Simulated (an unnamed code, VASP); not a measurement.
# One calculation of RbBr, two programs

The input INCAR:

```
SYSTEM = RbBr
  PREC = Accurate
  ENCUT = 520
  EDIFF = 1E-6
  ISMEAR = 0
  SIGMA = 0.05
  LREAL = .FALSE.
  LASPH = .TRUE.
  NELM = 100
  ALGO = Normal
  ISIF = 2
  LWAVE = .FALSE.
  LCHARG = .TRUE.
  GGA = PE
  LELF = .TRUE.
  LVHAR = .TRUE.
  NBANDS = 42
```

Contents of KPOINTS:

```
regular mesh
0
G
  4 4 4
  0 0 0
```

Contents of POSCAR:

```
RbBr
1.0
   -4.1929010518      4.1929010518      4.1929010518
    4.1929010518     -4.1929010518      4.1929010518
    4.1929010518      4.1929010518     -4.1929010518
Rb Br
4 4
Direct
    0.5053702315      0.5002773605      0.0073733230
    0.0175173090      0.0035482175      0.0052180579
   -0.0003743542      0.5007517922      0.4849468233
    0.4978846940     -0.0018476829      0.5086362990
    0.4966290116      0.5011271208      0.4953899899
   -0.0060486624      0.0072340436      0.4946485838
    0.0000684189      0.4903847498      0.0063628754
    0.4889533516     -0.0014756015     -0.0025759522
```

Input for the unnamed code:

```yaml
crystal:
  lattice:
    - [-4.1929010518, 4.1929010518, 4.1929010518]
    - [4.1929010518, -4.1929010518, 4.1929010518]
    - [4.1929010518, 4.1929010518, -4.1929010518]
  atoms:
    - { symbol: Rb, position: [0.5053702315, 0.5002773605, 0.007373323] }
    - { symbol: Rb, position: [0.017517309, 0.0035482175, 0.0052180579] }
    - { symbol: Rb, position: [-0.0003743542, 0.5007517922, 0.4849468233] }
    - { symbol: Rb, position: [0.497884694, -0.0018476829, 0.508636299] }
    - { symbol: Br, position: [0.4966290116, 0.5011271208, 0.4953899899] }
    - { symbol: Br, position: [-0.0060486624, 0.0072340436, 0.4946485838] }
    - { symbol: Br, position: [6.84189e-05, 0.4903847498, 0.0063628754] }
    - { symbol: Br, position: [0.4889533516, -0.0014756015, -0.0025759522] }
basis:
  ecutwfc: 420
kpoints:
  mp_grid: { grid: [4, 4, 4] }
hamiltonian:
  xc: pbe
scf:
  occupations: { method: gaussian, width: 0.05 }
output:
  forces: true
  stress: true
  eigenvalues: true
```

Change from the starting cell: all atoms moved at random, sigma 0.05 Å a component.

Alike in both runs: task single point; functional PBE; k mesh 4 × 4 × 4; occupations gaussian, width 0.05 eV; no spin polarisation.

```csv
,VASP,unnamed code
version,VASP 6.6.1,unnamed code
potentials or method,"VASP PAW PBE potentials, release 64 (Rb_sv, Br)","scalar-relativistic, plane waves, PAW"
plane-wave cutoff (eV),520,420
valence electrons in the cell,64,64
```

|  | VASP | unnamed code | unnamed code less VASP |
| --- | --- | --- | --- |
| gap on the k mesh at the Fermi level (eV) | 3.93 | 3.93 | +0.001 |
| least direct gap on the mesh (eV) | 3.93 | 3.93 | +0.001 |
| pressure (GPa) | 0.1 | 0.1 | -0.03 |
| rms of the force components (eV/Å) | 0.064 | 0.063 | -0.0007 |

Atom by atom the forces differ by 0.001 eV/Å (rms over components).

Time and hardware:

- unnamed code: 24 s of wall time on 1 thread of an Arm Neoverse V2, started by `dft run input.yaml --threads 1 --pin off --max-ram 2560MiB --backend cpu --events-out ev --progress --plain --runs-dir out`.

Each time is that of a single run on a host shared with other jobs, which can slow it. A run may also have computed things that aren't shown. The unnamed code was a development build. These times show the scale of the cost.
